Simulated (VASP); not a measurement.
# ZnSe in VASP: notebook, part 2 of 2

VASP 6.6.1. The steps go on from the part before.

**4. Single point, PBE+D3(BJ)**

This run uses another cell than the first one.

The input, INCAR:

```
PREC = Accurate
ENCUT = 400
EDIFF = 1E-6
ISMEAR = 0
SIGMA = 0.02
LREAL = False
LASPH = True
NELM = 120
ALGO = Normal
ISIF = 2
LWAVE = False
LCHARG = False
LDIPOL = True
IDIPOL = 3
DIPOL = 0.5 0.5 0.500
GGA = PE
IVDW = 12
NBANDS = 16
GGA_COMPAT = False
NELMDL = -8
```

The input, KPOINTS:

```
Automatic mesh
0
Gamma
  9 9 1
```

The input, POSCAR:

```
ZnSe
1.0
    4.1370000000      0.0000000000      0.0000000000
   -2.0685000000      3.5827470954      0.0000000000
    0.0000000000      0.0000000000     28.0000000000
Zn Se
1 1
Direct
    0.3333333333      0.6666666667      0.5127500000
    0.6666666667      0.3333333333      0.4872500000
```

Potentials or basis: VASP PAW PBE potentials, release 64 (Zn, Se).

Started as:

```console
$ cat potpaw_PBE.64/Zn/POTCAR potpaw_PBE.64/Se/POTCAR > POTCAR
$ mpirun -np 1 vasp_std > vasp.out
```

OUTCAR:

```text
PREC = Accurate
   ENCUT = 400
   EDIFF = 1E-6
   ISMEAR = 0
   LREAL = False
   LASPH = True
   NELM = 120
   ISIF = 2
   GGA = PE
   IVDW = 12
   NELMDL = -8
 IVDW          = 12

 ion  position               nearest neighbor table
   1  0.333  0.667  0.513-   2 2.49   2 2.49   2 2.49
   2  0.667  0.333  0.487-   1 2.49   1 2.49   1 2.49

  LATTYP: Found a hexagonal cell.
 ALAT       =     4.1370000000
 C/A-ratio  =     6.7681895093

  Lattice vectors:

 A1 = (   4.1370000000,   0.0000000000,   0.0000000000)
 A2 = (  -2.0685000000,   3.5827470954,   0.0000000000)
 A3 = (   0.0000000000,   0.0000000000,  28.0000000000)

Analysis of symmetry for initial positions (statically):
=====================================================================
 Subroutine PRICEL returns:
 Original cell was already a primitive cell.

 Routine SETGRP: Setting up the symmetry group for a
 hexagonal supercell.

 Subroutine GETGRP returns: Found  6 space group operations
 (whereof  6 operations were pure point group operations)
 out of a pool of 24 trial point group operations.

The static configuration has the point symmetry C_3v.

Analysis of symmetry for dynamics (positions and initial velocities):
=====================================================================
 Subroutine PRICEL returns:
 Original cell was already a primitive cell.

 Routine SETGRP: Setting up the symmetry group for a
 hexagonal supercell.

 Subroutine GETGRP returns: Found  6 space group operations
 (whereof  6 operations were pure point group operations)
 out of a pool of 24 trial point group operations.

The dynamic configuration has the point symmetry C_3v.

 Subroutine INISYM returns: Found  6 space group operations
 (whereof  6 operations are pure point group operations),
 and found     1 'primitive' translations

----------------------------------------------------------------------------------------

                                     Primitive cell

  volume of cell :     415.0111

  direct lattice vectors                    reciprocal lattice vectors
     4.137000000  0.000000000  0.000000000     0.241721054  0.139557716  0.000000000
    -2.068500000  3.582747095  0.000000000     0.000000000  0.279115431  0.000000000
     0.000000000  0.000000000 28.000000000     0.000000000  0.000000000  0.035714286

  length of vectors
     4.137000000  4.137000000 28.000000000     0.279115431  0.279115431  0.035714286

  position of ions in fractional coordinates (direct lattice)
     0.333333333  0.666666667  0.512750000
     0.666666667  0.333333333  0.487250000

  ion indices of the primitive-cell ions
   primitive index   ion index
                 1           1
                 2           2

----------------------------------------------------------------------------------------

 KPOINTS: Automatic mesh

Automatic generation of k-mesh.
 Grid dimensions read from file:
 generate k-points for:    9    9    1

 Generating k-lattice:

  Cartesian coordinates                     Fractional coordinates (reciprocal lattice)
[... 22 lines left out ...]
  0.111111  0.111111  0.000000      6.000000
  0.222222  0.111111  0.000000     12.000000
  0.333333  0.111111  0.000000     12.000000
  0.444444  0.111111  0.000000      6.000000
  0.222222  0.222222  0.000000      6.000000
  0.333333  0.222222  0.000000     12.000000
  0.333333  0.333333  0.000000      2.000000
   k-points           NKPTS =     12   k-points in BZ     NKDIM =     12   number of bands    NBANDS=     16
   number of dos      NEDOS =    301   number of ions     NIONS =      2
   total plane-waves  NPLWV = 150528
   dimension x,y,z NGX =    28 NGY =   28 NGZ =  192
   dimension x,y,z NGXF=    56 NGYF=   56 NGZF=  384
   ions per type =               1   1
   NGX,Y,Z   is equivalent  to a cutoff of  11.25, 11.25, 11.40 a.u.
   NGXF,Y,Z  is equivalent  to a cutoff of  22.50, 22.50, 22.80 a.u.
 SYSTEM =  unknown system
   PREC   = accura    normal or accurate (medium, high low for compatibility)
   ISTART =      0    job   : 0-new  1-cont  2-samecut
   ICHARG =      2    charge: 1-file 2-atom 10-const
   ISPIN  =      1    spin polarized calculation?
   LNONCOLLINEAR =      F non collinear calculations
   LSORBIT =      F    spin-orbit coupling
   LASPH  =      T    aspherical Exc in radial PAW
   ENCUT  =  400.0 eV  29.40 Ry    5.42 a.u.   6.75  6.75 45.66*2*pi/ulx,y,z
   NELM   =    120;   NELMIN=  2; NELMDL= -8     # of ELM steps
   EDIFF  = 0.1E-05   stopping-criterion for ELM
   LREAL  =      F    real-space projection
   EDIFFG = 0.1E-04   stopping-criterion for IOM
   NSW    =      0    number of steps for IOM
   IBRION =     -1    ionic relax: 0-MD 1-quasi-New 2-CG
   NFREE  =      0    steps in history (QN), initial steepest desc. (CG)
   ISIF   =      2    stress and relaxation
   ISYM   =      2    0-nonsym 1-usesym 2-fastsym
   POTIM  = 0.5000    time-step for ionic-motion
   TEBEG  =    0.0;   TEEND  =   0.0 temperature during run
   PSTRESS=    0.0 pullay stress
   NELECT =      18.0000    total number of electrons
   NUPDOWN=      -1.0000    fix difference up-down
   EMIN   =  10.00;   EMAX   =-10.00  energy-range for DOS
   EFERMI =   0.00;   METHOD = LEGACY
   ISMEAR =     0;   SIGMA  =   0.02  broadening in eV -4-tet -1-fermi 0-gaus
   EFERMI_NEDOS =   21; number of points for ismear=-14 and -15
   IALGO  =     38    algorithm
   IMIX   =      4    mixing-type and parameters
     AMIX     =   0.40;   BMIX     =  1.00
     AMIX_MAG =   1.60;   BMIX_MAG =  1.00
  volume/ion in A,a.u.               =     207.51      1400.32
  Fermi-wavevector in a.u.,A,eV,Ry     =   0.575191  1.086954  4.501422  0.330845
  Thomas-Fermi vector in A             =   1.617187
   LORBIT       =      0    0 simple, 1 ext, 2 COOP (PROOUT), +10 PAW based schemes
   GGA     = PE    functional components
   LHFCALC =     F    Hartree Fock is set to
   AEXX    =    0.0000 exact exchange contribution
   IVDW    =    12    specifies the selected vdW correction
   LEPSILON=     F    determine dielectric tensor
   LRPA    =     F    only Hartree local field effects (RPA)
 non-spin polarized calculation
 Gauss-broadening in eV      SIGMA  =   0.02
  energy-cutoff  :      400.00
  volume of cell :      415.01
 maximum number of plane-waves:      7560
 NGX is ok and might be reduce to    28
   NGX = 13   NGY = 13   NGZ = 91

 dipolmoment           0.000000      0.000000      0.000005 electrons x Angstroem

 number of electron      18.0000016 magnetization

 dipolmoment           0.000000      0.000000     -0.116568 electrons x Angstroem

 Free energy of the ion-electron system (eV)
  ---------------------------------------------------
  ext. energy  EPLUGINS =         0.00000000
  ---------------------------------------------------
  free energy    TOTEN  =        -5.36573101 eV

  energy without entropy =       -5.36573101  energy(sigma->0) =       -5.36573101

 E-fermi :  -4.6675     XC(G=0):  -1.5103

 val. band max:       -4.7588161263   @ k =   0.0000   0.0000   0.0000
 cond. band min:      -3.0215746268   @ k =   0.0000   0.0000   0.0000
 fundamental gap:      1.7372414995
 Fermi energy:        -4.6674773428

 k-point     1 :       0.0000    0.0000    0.0000
  band No.  band energies     occupation
      1     -16.6675      2.00000
      2     -10.8641      2.00000
      3     -10.8641      2.00000
      4     -10.6868      2.00000
      5     -10.6360      2.00000
      6     -10.6360      2.00000
[... 205 lines left out ...]
      3     -10.7338      2.00000
      4     -10.6743      2.00000
      5     -10.6088      2.00000
      6     -10.3921      2.00000
[... 8 lines left out ...]
     15       3.5887      0.00000
     16       3.9659      0.00000

------------------------ aborting loop because EDIFF is reached ----------------------------------------

 vacuum level on the upper side and lower side of the slab       (xc-potential included)        -0.703         0.690

 Edisp (eV)   -0.25788

 E8    (eV) :    -0.1153

  FORCE on cell =-STRESS in cart. coord.  units (eV):
  Direction    XX          YY          ZZ          XY          YZ          ZX
  --------------------------------------------------------------------------------------
  -------------------------------------------------------------------------------------
  Total      -2.12891    -2.12891    -0.69722    -0.00000     0.00000    -0.00000
  in kB      -8.21880    -8.21880    -2.69168    -0.00000     0.00000    -0.00000
  external pressure =       -6.38 kB  Pullay stress =        0.00 kB

 VOLUME and BASIS-vectors are now :
 -----------------------------------------------------------------------------
  energy-cutoff  :      400.00
  volume of cell :      415.01
      direct lattice vectors                 reciprocal lattice vectors
     4.137000000  0.000000000  0.000000000     0.241721054  0.139557716  0.000000000
    -2.068500000  3.582747095  0.000000000     0.000000000  0.279115431  0.000000000
     0.000000000  0.000000000 28.000000000     0.000000000  0.000000000  0.035714286

 POSITION                                       TOTAL-FORCE (eV/Angst)
 -----------------------------------------------------------------------------------
     -0.00000      2.38850     14.35700        -0.000000      0.000000     -0.882381
      2.06850      1.19425     13.64300         0.000000     -0.000000      0.882381
 -----------------------------------------------------------------------------------
    total drift:                               -0.000002      0.000002      0.000463

  FREE ENERGIE OF THE ION-ELECTRON SYSTEM (eV)
  ---------------------------------------------------
  free  energy   TOTEN  =        -5.6236089993 eV

  energy  without entropy=       -5.6236089993  energy(sigma->0) =       -5.62360900

 vacuum level on the upper side and lower side of the slab         0.021         1.445
```

stdout:

```text
POSCAR found type information on POSCAR ZnSe
 POSCAR found :  2 types and       2 ions
 scaLAPACK will be used
 LDA part: xc-table for (Slater+PW92), standard interpolation
 POSCAR, INCAR and KPOINTS ok, starting setup
 FFT: planning ... GRIDC
 FFT: planning ... GRID_SOFT
 FFT: planning ... GRID
 WAVECAR not read
 entering main loop
```

Run time: 89 s. Hardware: 1 thread of Intel Xeon 8481C, shared host; peak memory 0.4 GiB.

What came out:

```
Free energy                : -5.6236 eV
Largest force              : 0.882 eV/Å
Band gap on the k mesh     : 1.74 eV
Dispersion energy per atom : -0.129 eV
```

Forces in eV/Å, atoms in the order of the input:
```
Zn   0.000  0.000 -0.882
Se   0.000  0.000  0.882
```

Levels at points of the mesh, in eV from the valence-band top:
```
           k point  band 7  band 8  band 9  band 10  band 11  band 12
(0.00, 0.00, 0.00)   -1.95    0.00    0.00     1.74     3.92     4.95
```

**5. Single point, PBE+D3(BJ)**

This run uses another cell than the first one.

The input, INCAR:

```
SYSTEM = ZnSe
PREC = Accurate ; ENCUT = 400
EDIFF = 1E-6 ; ISMEAR = 0
SIGMA = 0.02 ; LREAL = .False.
LASPH = .True. ; NELM = 120
ALGO = Normal ; ISIF = 2
LWAVE = .False. ; LCHARG = .False.
LDIPOL = .True. ; IDIPOL = 3
DIPOL = 0.5 0.5 0.500 ; GGA = PE
IVDW = 12 ; NBANDS = 16
GGA_COMPAT = .False. ; NELMDL = -8
```

The input, KPOINTS:

```
regular mesh
0
Gamma
  9 9 1
  0 0 0
```

The input, POSCAR:

```
ZnSe
1.0
    4.1370000000      0.0000000000      0.0000000000
   -2.0685000000      3.5827470954      0.0000000000
    0.0000000000      0.0000000000     28.0000000000
Zn Se
1 1
Direct
    0.3333333333      0.6666666667      0.5025535714
    0.6666666667      0.3333333333      0.4974464286
```

Started as:

```console
$ cat potpaw_PBE.64/Zn/POTCAR potpaw_PBE.64/Se/POTCAR > POTCAR
$ mpirun -np 1 vasp_std > vasp.out
```

It took 87 s on 1 thread of Intel Xeon (Emerald Rapids), shared host; peak memory 0.4 GiB.

The run converged. Its results:

| Quantity | Value |
| --- | --- |
| Free energy | -5.8007 eV |
| Largest force | 0.008 eV/Å |
| Band gap on the k mesh | 1.57 eV (least direct gap 1.67 eV) |
| Dispersion energy per atom | -0.130 eV |

Forces in eV/Å, atoms in the order of the input:
```
Zn   0.000  0.000 -0.008
Se   0.000  0.000  0.008
```

Levels at points of the mesh, in eV from the valence-band top:
```csv
k point,band 5,band 6,band 7,band 8,band 9,band 10,band 11,band 12,band 13,band 14
"(0.00, 0.00, 0.00)",-5.89,-5.81,-1.33,-0.10,-0.10,1.57,5.18,5.66,5.94,6.32
```

**6. Overview**

| cell | gap on the mesh (eV) | largest force (eV/Å) |
| --- | --- | --- |
| a = 3.811, b = 3.811, c = 28.000 Å, angles 90.0, 90.0, 120.0°, 2 atoms, atomic positions A | 1.64 | 0.68 |
| a = 4.072, b = 4.072, c = 28.000 Å, angles 90.0, 90.0, 120.0°, 2 atoms, atomic positions B | 1.83 | 0.80 |
| a = 4.137, b = 4.137, c = 28.000 Å, angles 90.0, 90.0, 120.0°, 2 atoms, atomic positions B | 1.74 | 0.88 |
| a = 4.137, b = 4.137, c = 28.000 Å, angles 90.0, 90.0, 120.0°, 2 atoms, atomic positions C | 1.57 | 0.01 |

Alike in all rows: task single point; level PBE+D3(BJ); potentials or basis VASP PAW PBE potentials, release 64 (Zn, Se); no spin polarisation; k mesh 9 × 9 × 1; cutoff (eV) 400; smearing gaussian 0.02 eV.

Total energies depend on the potentials used, so only differences within one code and one set of settings carry meaning.
